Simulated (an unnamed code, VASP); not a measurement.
**Mo: VASP beside the unnamed code**

Contents of POSCAR:

```
Mo
1.0
    3.1497517629      0.0000000000      0.0000000000
    0.0000000000      3.1497517629      0.0000000000
    0.0000000000      0.0000000000     25.6296644782
Mo
4
Direct
    0.0000000000      0.0000000000      0.5721352419
    0.5000000000      0.5000000000      0.6282966998
    1.0000000000      0.0000000000      0.6933596941
    0.5000000000      0.5000000000      0.7460314390
```

The input INCAR.step1:

```
PREC     = Accurate       # precision mode
ENCUT    = 440            # plane-wave cutoff, eV
ISMEAR   = 1              # smearing method
SIGMA    = 0.1            # smearing width, eV
LREAL    = F              # projectors in reciprocal space
LASPH    = T              # aspherical terms in the spheres
NELM     = 120            # most SCF steps
LDIPOL   = T            
IDIPOL   = 3            
DIPOL    = 0.5 0.5 0.660
NBANDS   = 36             # bands
GGA      = PE             # functional
ALGO     = Normal         # electronic algorithm
EDIFF    = 1E-5           # SCF threshold, eV
LWAVE    = T              # write WAVECAR
LCHARG   = F              # write CHGCAR
GGA_COMPAT= F            
NELMDL   = -8
```

Contents of INCAR.step2:

```
PREC     = Accurate       # precision mode
ENCUT    = 440            # plane-wave cutoff, eV
EDIFF    = 1E-6           # SCF threshold, eV
ISMEAR   = 1              # smearing method
SIGMA    = 0.1            # smearing width, eV
LREAL    = F              # projectors in reciprocal space
LASPH    = T              # aspherical terms in the spheres
NELM     = 120            # most SCF steps
ALGO     = Normal         # electronic algorithm
ISIF     = 2              # what is computed and relaxed
LWAVE    = F              # write WAVECAR
LCHARG   = F              # write CHGCAR
LDIPOL   = T            
IDIPOL   = 3            
DIPOL    = 0.5 0.5 0.660
METAGGA  = R2SCAN         # meta-GGA
LMIXTAU  = T            
LUSE_VDW = T            
IVDW_NL  = 2            
BPARAM   = 11.95        
CPARAM   = 0.0093       
NBANDS   = 36             # bands
ISTART   = 1            
GGA_COMPAT= F
```

Contents of KPOINTS:

```
regular mesh
0
Gamma
  12 12 1
```

Input for the unnamed code:

```yaml
crystal:
  lattice:
    - [3.1497517631, 0.0, 0.0]
    - [0.0, 3.1497517631, 0.0]
    - [0.0, 0.0, 25.6296644784]
  atoms:
    - { symbol: Mo, position: [0.0, 0.0, 0.5721364287] }
    - { symbol: Mo, position: [0.5, 0.5, 0.6282980136] }
    - { symbol: Mo, position: [1.0, 0.0, 0.6933615603] }
    - { symbol: Mo, position: [0.5, 0.5, 0.7460336325] }
basis:
  ecutwfc: 500
kpoints:
  mp_grid: { grid: [12, 12, 1] }
hamiltonian:
  xc: r2scan
  dispersion: rvv10
  pseudopotentials: { kind: paw, paw: { folder: soft_1 } }
scf:
  occupations: { method: methfessel_paxton, width: 0.1 }
  n_extra_bands: 8
  max_iter: 160
output:
  forces: true
  eigenvalues: true
  write_density: true
  write_potential: true
  elf: true
  volumetric_format: npy
efield:
  axis: 3
  dipole_correction: true
```

Alike in both runs: task single point; functional r2SCAN; dispersion rVV10; k mesh 12 × 12 × 1; occupations methfessel-paxton of order 1, width 0.1 eV; no spin polarisation.

|  | VASP | unnamed code |
| --- | --- | --- |
| version | VASP 6.6.1 | unnamed code |
| potentials or method | VASP PAW PBE potentials, release 64 (Mo_sv) | scalar-relativistic, plane waves, PAW |
| plane-wave cutoff (eV) | 440 | 500 |
| valence electrons in the cell | 56 | 56 |

```tsv
	VASP	unnamed code	unnamed code less VASP
gap on the k mesh at the Fermi level (eV)	none	none	-
rms of the force components (eV/Å)	0.377	0.393	+0.0155
```

VASP's potentials were made for PBE, not for r2SCAN. Atom by atom the forces differ by 0.036 eV/Å (rms over components). A gap of «none» marks a metal or a gap that the smearing closes. The unnamed code's warnings: xc potential rough in thin density.

Cost of the runs:

|  | VASP | unnamed code |
| --- | --- | --- |
| wall time | not given | 34 s |
| run on | 1 core | 2 threads |
| processor | virtual AMD Turin | AMD EPYC 7R13 (Zen 3) |
| launch command | `mpirun -np 1 vasp_std > vasp.out` | `dft run input.yaml --threads 2 --pin off --max-ram 22528MiB --backend cpu --events-out ev --progress --plain --runs-dir out` |

Each run was timed once on a host shared with other jobs, which can slow it. A run may also have computed things that aren't shown. The unnamed code was a development build. These times show the scale of the cost.
